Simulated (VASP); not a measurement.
**GaN (r_r1.b): single point with r2SCAN+rVV10**

Slab: GaN (r_r1.b), a slab with vacuum.

```
Ga N
1.0
     3.17542    0.00000    0.00000
    -1.58771    2.75000    0.00000
     0.00000    0.00000   21.32000
Ga N
1 1
Direct
  0.00000 0.00000 0.64718
  0.33333 0.66667 0.64790
```

| Quantity | Value |
| --- | --- |
| Program | VASP 6.6.1 |
| Task | single point |
| Functional | r2SCAN |
| Dispersion | rVV10 |
| Potentials or basis | VASP PAW PBE potentials, release 64 (Ga_d, N) |
| Cutoff | 580 eV |
| k mesh | 12 × 12 × 1 |
| Occupations | gaussian, width 0.04 eV |
| Spin | no spin polarisation |

```
Largest force          : 0.058 eV/Å
Band gap on the k mesh : 2.75 eV, indirect (least direct gap 2.90 eV)
```

Forces on the atoms (eV/Å):
```
Ga   0.000  0.000  0.058
N    0.000  0.000 -0.058
```

Levels at points of the mesh, in eV from the valence-band top:
| k point | band 5 | band 6 | band 7 | band 8 | band 9 | band 10 | band 11 | band 12 | band 13 | band 14 |
| --- | --- | --- | --- | --- | --- | --- | --- | --- | --- | --- |
| (0.00, 0.00, 0.00) | -13.32 | -12.74 | -2.74 | -0.15 | -0.15 | 2.75 | 5.30 | 5.60 | 6.10 | 6.41 |
| (0.50, 0.00, 0.00) | -13.28 | -11.65 | -6.19 | -2.09 | -0.36 | 5.30 | 6.01 | 8.96 | 9.94 | 10.23 |

It took 9.3 min on 1 thread of Intel(R) Xeon(R) Platinum 8488C (Sapphire Rapids) (shared host), peak memory 0.86 GiB.

Caveat: the PAW data sets were made with another functional, which shifts forces and pressure a little.
